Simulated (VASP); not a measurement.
**BPF2: single point with PBE+D3(BJ)**

The system is BPF2, a slab with vacuum.

```xyz
4
Lattice="3.2796 0.0000 0.0000 -1.6398 2.8402 0.0000 0.0000 0.0000 24.7368" Properties=species:S:1:pos:R:3 pbc="T T T"
B     0.0000    1.8935    6.7326
P     1.6398    0.9467    6.1052
F     0.0000    1.8935    8.1184
F     1.6398    0.9467    4.5000
```

```yaml
Program: VASP 6.6.1
Task: single point
Functional: PBE
Dispersion: D3(BJ)
Potentials_or_basis: VASP PAW PBE potentials, release 64 (B, P, F)
Cutoff: 520 eV
k_mesh: 9 × 9 × 1
Occupations: gaussian, width 0.05 eV
Spin: no spin polarisation
Dipole_correction: yes
Further_INCAR_settings: ALGO = Normal; EDIFF = 1e-06; NBANDS = 19; NELMDL = -8
```

| Quantity | Value |
| --- | --- |
| Largest force | 0.230 eV/Å |
| Band gap on the k mesh | 0.91 eV |
| Dispersion energy per atom | -0.099 eV |

Forces in eV/Å, atoms in the order of the input:
```
B    0.000  0.000 -0.225
P    0.000  0.000  0.086
F    0.000  0.000  0.230
F    0.000  0.000 -0.092
```

Levels at points of the mesh, in eV from the valence-band top:
| k point | band 8 | band 9 | band 10 | band 11 | band 12 | band 13 | band 14 | band 15 |
| --- | --- | --- | --- | --- | --- | --- | --- | --- |
| (0.00, 0.00, 0.00) | -4.49 | -4.49 | 0.00 | 0.00 | 0.91 | 4.81 | 4.81 | 5.66 |

Wall time 66 s on 1 thread of Intel Xeon 8481C, with other jobs on the host, peak memory 0.35 GiB.
